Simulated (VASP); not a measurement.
# Pt (P-1) in VASP: relaxation of cell and atoms with PBE

Aim: the relaxation of cell and atoms of Pt with PBE.

All numbers are computed with VASP 6.6.1; they aren't measurements. Logs are shortened: lines on timing, memory, paths and dates and some standing lists are left out, and cuts for length are marked.

### Step 1. The cell of the first run

The typed cell holds 2 atoms: a = 2.739 Å, b = 2.739 Å, c = 4.473 Å, α = 90.00°, β = 90.00°, γ = 109.47°.

### Step 2. Relaxation of cell and atoms, PBE

Input file INCAR:

```
ALGO = Fast
EDIFF = 1E-7
EDIFFG = -0.01
ENCUT = 600
GGA = PE
IBRION = 2
ISIF = 3
ISMEAR = 0
LASPH = T
LCHARG = F
LREAL = F
LWAVE = F
NELM = 60
NSW = 100
PREC = Accurate
SIGMA = 0.15
```

Input file KPOINTS:

```
k-points
0
Gamma
  14 14 8
```

Input file POSCAR:

```
Pt
1.0
   -1.5814460448      1.5814460448      1.5814460448
    1.5814460448     -1.5814460448      1.5814460448
    3.1628920897      3.1628920897      0.0000000000
Pt
2
Direct
   -0.0226197854     -0.0229664364     -0.0046203619
    0.5226197854      0.5229664364      0.5046203619
```

Potentials or basis: VASP PAW PBE potentials, release 64 (Pt).

The run is started by

```sh
$ cat potpaw_PBE.64/Pt/POTCAR > POTCAR
$ mpirun -np 1 vasp_std > vasp.out
```

OUTCAR:

```text
EDIFF = 1E-7
   EDIFFG = -0.01
   ENCUT = 600
   GGA = PE
   IBRION = 2
   ISIF = 3
   ISMEAR = 0
   LASPH = T
   LREAL = F
   NELM = 60
   NSW = 100
   PREC = Accurate

 ion  position               nearest neighbor table
   1  0.977  0.977  0.995-   2 2.62   2 2.69   2 2.79   2 2.86   2 3.14   2 3.14   2 3.19   2 3.20

   2  0.523  0.523  0.505-   1 2.62   1 2.69   1 2.79   1 2.86   1 3.14   1 3.14   1 3.19   1 3.20

  LATTYP: Found a base centered orthorhombic cell.
 ALAT       =     3.1628920896
 B/A-ratio  =     1.4142135624
 C/A-ratio  =     1.4142135624

  Lattice vectors:

 A1 = (  -1.5814460448,   1.5814460448,   1.5814460448)
 A2 = (   1.5814460448,  -1.5814460448,   1.5814460448)
 A3 = (   3.1628920897,   3.1628920897,   0.0000000000)

Analysis of symmetry for initial positions (statically):
=====================================================================
 Subroutine PRICEL returns:
 Original cell was already a primitive cell.

 Routine SETGRP: Setting up the symmetry group for a
 base centered orthorhombic supercell.

 Subroutine GETGRP returns: Found  2 space group operations
 (whereof  1 operations were pure point group operations)
 out of a pool of  8 trial point group operations.

The static configuration has the point symmetry C_1 .
 The point group associated with its full space group is S_2 .

Analysis of symmetry for dynamics (positions and initial velocities):
=====================================================================
 Subroutine PRICEL returns:
 Original cell was already a primitive cell.

 Routine SETGRP: Setting up the symmetry group for a
 base centered orthorhombic supercell.

 Subroutine GETGRP returns: Found  2 space group operations
 (whereof  1 operations were pure point group operations)
 out of a pool of  8 trial point group operations.

The dynamic configuration has the point symmetry C_1 .
 The point group associated with its full space group is S_2 .

 Subroutine INISYM returns: Found  2 space group operations
 (whereof  1 operations are pure point group operations),
 and found     1 'primitive' translations

----------------------------------------------------------------------------------------

                                     Primitive cell

  volume of cell :      31.6412

  direct lattice vectors                    reciprocal lattice vectors
    -1.581446045  1.581446045  1.581446045    -0.158083168  0.158083168  0.316166335
     1.581446045 -1.581446045  1.581446045     0.158083168 -0.158083168  0.316166335
     3.162892090  3.162892090  0.000000000     0.158083167  0.158083167  0.000000000

  length of vectors
     2.739144899  2.739144899  4.473004890     0.387223097  0.387223097  0.223563359

  position of ions in fractional coordinates (direct lattice)
     0.977380215  0.977033564  0.995379638
     0.522619785  0.522966436  0.504620362

  ion indices of the primitive-cell ions
   primitive index   ion index
                 1           1
                 2           2

----------------------------------------------------------------------------------------

 KPOINTS: k-points

Automatic generation of k-mesh.
 Grid dimensions read from file:
 generate k-points for:   14   14    8

 Generating k-lattice:

  Cartesian coordinates                     Fractional coordinates (reciprocal lattice)
    -0.011291655  0.011291655  0.022583310     0.071428571  0.000000000  0.000000000
     0.011291655 -0.011291655  0.022583310     0.000000000  0.071428571  0.000000000
     0.019760396  0.019760396  0.000000000     0.000000000  0.000000000  0.125000000

  Length of vectors
     0.027658793  0.027658793  0.027945420

  Shift w.r.t. Gamma in fractional coordinates (k-lattice)
     0.000000000  0.000000000  0.000000000

 Subroutine IBZKPT returns following result:
 ===========================================

 Found    788 irreducible k-points:

 Following reciprocal coordinates:
            Coordinates               Weight
  0.000000  0.000000  0.000000      1.000000
  0.071429  0.000000  0.000000      2.000000
  0.000000  0.071429  0.000000      2.000000
  0.142857  0.000000  0.000000      2.000000
  0.000000  0.142857  0.000000      2.000000
  0.214286  0.000000  0.000000      2.000000
[... 16 lines left out ...]
  0.357143  0.071429  0.000000      2.000000
  0.071429  0.357143  0.000000      2.000000
 [... further k-points ...]
   k-points           NKPTS =    788   k-points in BZ     NKDIM =    788   number of bands    NBANDS=     14
   number of dos      NEDOS =    301   number of ions     NIONS =      2
   total plane-waves  NPLWV =  20736
   dimension x,y,z NGX =    24 NGY =   24 NGZ =   36
   dimension x,y,z NGXF=    48 NGYF=   48 NGZF=   72
   ions per type =               2
   NGX,Y,Z   is equivalent  to a cutoff of  14.57, 14.57, 13.38 a.u.
   NGXF,Y,Z  is equivalent  to a cutoff of  29.13, 29.13, 26.76 a.u.
 SYSTEM =  unknown system
   PREC   = accura    normal or accurate (medium, high low for compatibility)
   ISTART =      0    job   : 0-new  1-cont  2-samecut
   ICHARG =      2    charge: 1-file 2-atom 10-const
   ISPIN  =      1    spin polarized calculation?
   LNONCOLLINEAR =      F non collinear calculations
   LSORBIT =      F    spin-orbit coupling
   LASPH  =      T    aspherical Exc in radial PAW
   ENCUT  =  600.0 eV  44.10 Ry    6.64 a.u.   5.47  5.47  8.93*2*pi/ulx,y,z
   NELM   =     60;   NELMIN=  2; NELMDL= -5     # of ELM steps
   EDIFF  = 0.1E-06   stopping-criterion for ELM
   LREAL  =      F    real-space projection
   EDIFFG = -.1E-01   stopping-criterion for IOM
   NSW    =    100    number of steps for IOM
   IBRION =      2    ionic relax: 0-MD 1-quasi-New 2-CG
   NFREE  =      1    steps in history (QN), initial steepest desc. (CG)
   ISIF   =      3    stress and relaxation
   ISYM   =      2    0-nonsym 1-usesym 2-fastsym
   POTIM  = 0.5000    time-step for ionic-motion
   TEBEG  =    0.0;   TEEND  =   0.0 temperature during run
   PSTRESS=    0.0 pullay stress
   NELECT =      20.0000    total number of electrons
   NUPDOWN=      -1.0000    fix difference up-down
   EMIN   =  10.00;   EMAX   =-10.00  energy-range for DOS
   EFERMI =   0.00;   METHOD = LEGACY
   ISMEAR =     0;   SIGMA  =   0.15  broadening in eV -4-tet -1-fermi 0-gaus
   EFERMI_NEDOS =   21; number of points for ismear=-14 and -15
   IALGO  =     68    algorithm
   IMIX   =      4    mixing-type and parameters
     AMIX     =   0.40;   BMIX     =  1.00
     AMIX_MAG =   1.60;   BMIX_MAG =  1.00
  volume/ion in A,a.u.               =      15.82       106.76
  Fermi-wavevector in a.u.,A,eV,Ry     =   1.404970  2.655009 26.857102  1.973941
  Thomas-Fermi vector in A             =   2.527478
   LORBIT       =      0    0 simple, 1 ext, 2 COOP (PROOUT), +10 PAW based schemes
   GGA     = PE    functional components
   LHFCALC =     F    Hartree Fock is set to
   AEXX    =    0.0000 exact exchange contribution
   IVDW    =     0    specifies the selected vdW correction
   LEPSILON=     F    determine dielectric tensor
   LRPA    =     F    only Hartree local field effects (RPA)
 conjugate gradient relaxation of ions
 non-spin polarized calculation
 RMM-DIIS sequential band-by-band and
 Gauss-broadening in eV      SIGMA  =   0.15
  energy-cutoff  :      600.00
  volume of cell :       31.64
 maximum number of plane-waves:      1078
 NGX is ok and might be reduce to    24

--------------------------------------- Ionic step        1  -------------------------------------------

 number of electron      20.0000000 magnetization

 Free energy of the ion-electron system (eV)
  ---------------------------------------------------
  ext. energy  EPLUGINS =         0.00000000
  ---------------------------------------------------
  free energy    TOTEN  =       -11.96011602 eV

  energy without entropy =      -11.93497433  energy(sigma->0) =      -11.94754517

------------------------ aborting loop because EDIFF is reached ----------------------------------------

  FORCE on cell =-STRESS in cart. coord.  units (eV):
  Direction    XX          YY          ZZ          XY          YZ          ZX
  --------------------------------------------------------------------------------------
  -------------------------------------------------------------------------------------
  Total        0.2965795      0.2972981      0.0503058      0.1719706      0.1932857      0.1917147
  in kB       15.0175335     15.0539217      2.5472715      8.7078666      9.7871707      9.7076210
  external PRESSURE =      10.8729089 kB  Pullay stress =       0.0000000 kB
[... 59 lines left out ...]
--------------------------------------- Ionic step        3  -------------------------------------------

 number of electron      20.0000001 magnetization

 E-fermi :   9.8849     XC(G=0): -13.1057

 val. band max:        9.8845213501   @ k =   0.2143  -0.4286   0.5000
 cond. band min:       9.8895821186   @ k =  -0.3571   0.0000   0.3750
 fundamental gap:      0.0050607685
 Fermi energy:         9.8849062235

 k-point     1 :       0.0000    0.0000    0.0000
  band No.  band energies     occupation
      1       0.5835      2.00000
      2       3.4927      2.00000
      3       5.1576      2.00000
      4       6.4206      2.00000
      5       6.4734      2.00000
      6       6.6456      2.00000
      7       8.7525      2.00000
      8       8.9021      2.00000
      9       8.9868      2.00000
     10       9.2440      2.00000
     11      10.1536      0.01129
     12      10.8440      0.00000
     13      15.9489      0.00000
     14      23.3039      0.00000
[... 420 lines left out ...]
  FREE ENERGIE OF THE ION-ELECTRON SYSTEM (eV)
  ---------------------------------------------------
  free  energy   TOTEN  =       -11.9906176568 eV

  energy  without entropy=      -11.9646606295  energy(sigma->0) =      -11.97763914

[... ionic steps 4 to 40 ...]

--------------------------------------- Ionic step       41  -------------------------------------------

 number of electron      20.0000003 magnetization

------------------------ aborting loop because EDIFF is reached ----------------------------------------
[... 67 lines left out ...]
--------------------------------------- Ionic step       43  -------------------------------------------

 number of electron      20.0000003 magnetization

 Free energy of the ion-electron system (eV)
  ---------------------------------------------------
  ext. energy  EPLUGINS =         0.00000000
  ---------------------------------------------------
  free energy    TOTEN  =       -12.20008888 eV

  energy without entropy =      -12.17730709  energy(sigma->0) =      -12.18869798

 E-fermi :  10.3517     XC(G=0): -13.2038

 val. band max:       10.3514667189   @ k =   0.0000   0.0000   0.2500
 cond. band min:      10.3544306470   @ k =  -0.2143   0.1429   0.0000
 fundamental gap:      0.0029639281
 Fermi energy:        10.3517019605

 k-point     1 :       0.0000    0.0000    0.0000
  band No.  band energies     occupation
      1       0.6961      2.00000
      2       3.3109      2.00000
      3       5.6773      2.00000
      4       6.9254      2.00000
      5       7.2107      2.00000
      6       7.3144      2.00000
      7       7.6800      2.00000
      8       7.7132      2.00000
      9       8.8806      2.00000
     10       9.6690      2.00000
     11      10.0011      1.99905
     12      10.9501      0.00000
     13      15.3172      0.00000
     14      25.4073      0.00000
[... 420 lines left out ...]
  FREE ENERGIE OF THE ION-ELECTRON SYSTEM (eV)
  ---------------------------------------------------
  free  energy   TOTEN  =       -12.2000888805 eV

  energy  without entropy=      -12.1773070874  energy(sigma->0) =      -12.18869798

 reached required accuracy - stopping structural energy minimisation
```

Wall time 48 min (1 thread of Intel Xeon 6975P-C (Granite Rapids), shared host); peak memory 0.6 GiB.

What came out:

| Property | Result |
| --- | --- |
| Free energy | -12.2001 eV |
| Relaxed volume | 15.78 Å³/atom |
| Relaxed cell | a = 2.766 Å, b = 2.766 Å, c = 4.800 Å, α = 90.01°, β = 89.98°, γ = 120.71° |
| Space group after relaxing (to 0.1 Å) | I4/mmm (No. 139) |
| Energy gained by relaxing | 120.0 meV/atom |
| Ionic steps | 43 |
| Pressure after relaxing | 0.0 GPa |
| Largest force after relaxing | 0.009 eV/Å |
| Band gap on the k mesh | zero (bands 10 and 11 overlap by 1.78 eV) |

Forces on the atoms (eV/Å):
```
Pt  -0.005 -0.007  0.000
Pt   0.005  0.007  0.000
```

The path:
| step | energy change (eV) | largest force (eV/Å) | pressure (GPa) | volume (Å³) |
| --- | --- | --- | --- | --- |
| 1 | 0.0000 | 0.7750 | 1.09 | 31.64 |
| 3 | -0.0305 | 0.3291 | -3.22 | 32.12 |
| 5 | -0.0460 | 0.2745 | 1.65 | 31.43 |
| 7 | -0.0543 | 0.1192 | 0.13 | 31.60 |
| 9 | -0.0588 | 0.1486 | -1.13 | 31.77 |
| 11 | -0.0637 | 0.2377 | -0.66 | 31.70 |
| 13 | -0.0959 | 0.7151 | 1.93 | 31.37 |
| 15 | -0.1129 | 1.0871 | 4.37 | 31.12 |
| 17 | -0.1153 | 1.2557 | 5.60 | 31.01 |
| 19 | -0.1169 | 1.2990 | 5.79 | 30.99 |
| 21 | -0.1184 | 1.4820 | 6.89 | 30.93 |
| 23 | -0.1209 | 1.4040 | 6.31 | 30.97 |
| 25 | -0.1364 | 1.3256 | 5.31 | 31.07 |
| 27 | -0.1815 | 1.0317 | 1.66 | 31.49 |
| 29 | -0.2001 | 0.7385 | -1.68 | 31.97 |
| 31 | -0.2216 | 0.5084 | -0.34 | 31.70 |
| 33 | -0.2379 | 0.1038 | 0.56 | 31.51 |
| 35 | -0.2386 | 0.0835 | -0.20 | 31.60 |
| 37 | -0.2391 | 0.0834 | 0.50 | 31.51 |
| 39 | -0.2396 | 0.0523 | 0.06 | 31.57 |
| 41 | -0.2399 | 0.0210 | -0.36 | 31.62 |
| 43 | -0.2400 | 0.0088 | 0.02 | 31.57 |

Final structure:
```yaml
crystal:
  lattice:
    - [-1.69738, 1.70219, 1.36805]
    - [1.70171, -1.69789, 1.36805]
    - [3.39352, 3.39452, -0.01026]
  atoms:
    - { symbol: Pt, position: [0.00015, 0.99969, 0.00007] }
    - { symbol: Pt, position: [0.49985, 0.50031, 0.49993] }
```

Caveat: spin-orbit coupling is left out, which moves the levels of the heavy elements.
